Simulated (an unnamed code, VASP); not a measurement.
# TiW16Se32Cl4: VASP beside the unnamed code

```
W Se Ti Cl
1.0
    13.12800    0.00000    0.00000
    -6.56400   11.36918    0.00000
     0.00000    0.00000   18.84000
W Se Ti Cl
16 32 1 4
Cartesian
  0.0037 0.0040 4.1649
  -1.6373 2.8463 4.1649
  -3.2777 5.6886 4.1692
  -4.9190 8.5313 4.1692
  3.2863 0.0050 4.1685
  1.6433 2.8455 4.1669
  0.0049 5.6886 4.1685
  -1.6365 8.5313 4.1689
  6.5693 0.0038 4.1640
  4.9298 2.8453 4.1660
  3.2864 5.6917 4.1661
  1.6453 8.5324 4.1640
  9.8504 0.0044 4.1645
  8.2104 2.8460 4.1642
  6.5677 5.6886 4.1683
  4.9273 8.5324 4.1643
  1.6421 0.9506 5.8485
  1.6460 0.9516 2.4840
  0.0017 3.7919 5.8486
  0.0045 3.7948 2.4840
  -1.6358 6.6359 5.8520
  -1.6368 6.6363 2.4870
  -3.2776 9.4796 5.8520
  -3.2778 9.4786 2.4870
  4.9313 0.9503 5.8473
  4.9265 0.9512 2.4833
  3.2871 3.7945 5.8412
  3.2863 3.7941 2.4854
  1.6460 6.6405 5.8473
  1.6445 6.6359 2.4834
  0.0059 9.4796 5.8490
  0.0026 9.4777 2.4828
  8.2096 0.9515 5.8474
  8.2098 0.9516 2.4812
  6.5715 3.7913 5.8474
  6.5685 3.7949 2.4833
  4.9265 6.6404 5.8475
  4.9281 6.6361 2.4834
  3.2862 9.4791 5.8474
  3.2864 9.4791 2.4813
  11.4909 0.9515 5.8479
  11.4915 0.9519 2.4820
  9.8502 3.7922 5.8495
  9.8507 3.7958 2.4834
  8.2082 6.6357 5.8521
  8.2094 6.6364 2.4870
  6.5667 9.4795 5.8495
  6.5700 9.4781 2.4834
  3.3248 3.8146 9.7614
  5.1228 4.8500 9.0808
  3.3226 1.7407 9.0777
  3.3245 3.8139 11.9419
  1.5302 4.8537 9.0772
```

Alike in both runs: task single point; functional PBE; dispersion D4; k mesh 1 × 1 × 1; occupations gaussian, width 0.03 eV; no spin polarisation.

|  | VASP | unnamed code |
| --- | --- | --- |
| version | VASP 6.6.1 | unnamed code |
| potentials or method | VASP PAW PBE potentials, release 64 (W_sv, Se, Ti_sv, Cl) | scalar-relativistic, plane waves, PAW |
| plane-wave cutoff (eV) | 400 | 420 |
| valence electrons in the cell | 456 | 776 |

VASP gave:

```
rms of the force components (eV/Å) : 0.012
```

Question: Estimate the unnamed code's values.

Answer: rms of the force components (eV/Å): 0.009.

VASP's potentials hold 456 valence electrons a cell and the unnamed code's 776, so a difference there can come from the potentials and not from the codes.

Spin-orbit coupling is off throughout.

Run times:

- unnamed code: 11 s of wall time on 8 threads of an Intel Xeon 6975P-C (Granite Rapids), started by `dft run input.yaml --threads 8 --pin off --max-ram 15360MiB --backend cpu --events-out ev --progress --plain --runs-dir out`.

Each run was timed once on a shared host, so it is rough. A time includes anything else that the run computed. The unnamed code was a development build.
